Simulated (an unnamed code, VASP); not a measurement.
Two plane-wave programs on AlP

File INCAR:

```
PREC     = Accurate       # precision mode
ENCUT    = 500            # plane-wave cutoff, eV
EDIFF    = 1E-6           # SCF threshold, eV
ISMEAR   = 0              # smearing method
SIGMA    = 0.1            # smearing width, eV
LREAL    = False          # projectors in reciprocal space
LASPH    = True           # aspherical terms in the spheres
NELM     = 120            # most SCF steps
ALGO     = Normal         # electronic algorithm
ISIF     = 2              # what is computed and relaxed
LWAVE    = False          # write WAVECAR
LCHARG   = False          # write CHGCAR
GGA      = CA             # functional
NBANDS   = 11             # bands
GGA_COMPAT= False
```

Contents of KPOINTS:

```
Automatic mesh
0
Gamma
  6 6 6
```

POSCAR

```
AlP
1.0
    0.0000000000      2.7350000000      2.7350000000
    2.7350000000      0.0000000000      2.7350000000
    2.7350000000      2.7350000000      0.0000000000
Al P
1 1
Direct
    0.0000000000      0.0000000000      0.0000000000
    0.2500000000      0.2500000000      0.2500000000
```

Input for the unnamed code:

```yaml
crystal:
  lattice:
    - [0.0, 2.735, 2.735]
    - [2.735, 0.0, 2.735]
    - [2.735, 2.735, 0.0]
  atoms:
    - { symbol: Al, position: [0.0, 0.0, 0.0] }
    - { symbol: P, position: [0.25, 0.25, 0.25] }
basis:
  ecutwfc: 420
kpoints:
  mp_grid: { grid: [6, 6, 6] }
hamiltonian:
  xc: lda
  pseudopotentials: { kind: paw, paw: { folder: soft_1 } }
scf:
  occupations: { method: gaussian, width: 0.1 }
output:
  forces: true
  stress: true
  eigenvalues: true
```

Alike in both runs: task single point; functional LDA; k mesh 6 × 6 × 6; occupations gaussian, width 0.1 eV; no spin polarisation.

|  | VASP | unnamed code |
| --- | --- | --- |
| version | VASP 6.6.1 | unnamed code |
| potentials or method | VASP PAW LDA potentials, release 64 (Al, P), cutoff 500 eV | scalar-relativistic, plane waves, PAW |
| valence electrons in the cell | 8 | 8 |

The unnamed code gave:

* gap on the k mesh at the Fermi level (eV): 1.45
* least direct gap on the mesh (eV): 3.05
* pressure (GPa): -1.7

Question: Which values does VASP return?

Answer: gap on the k mesh at the Fermi level (eV): 1.45; least direct gap on the mesh (eV): 3.07; pressure (GPa): -1.6.

LDA's correlation is that of Perdew and Zunger in VASP and of Perdew and Wang (1992) in the unnamed code.

Cost of the runs:

|  | unnamed code | VASP |
| --- | --- | --- |
| wall time | 0.31 s | not given |
| run on | 4 threads | 1 core |
| processor | Arm Neoverse V2 | Intel Xeon 8259CL |
| launch command | `dft run input.yaml --threads 4 --pin off --max-ram 10240MiB --backend cpu --events-out ev --progress --plain --runs-dir out` | `mpirun -np 1 vasp_std > vasp.out` |

Each time is that of a single run on a host shared with other jobs, which can slow it. A run may also have computed things that aren't shown. The unnamed code was a development build.
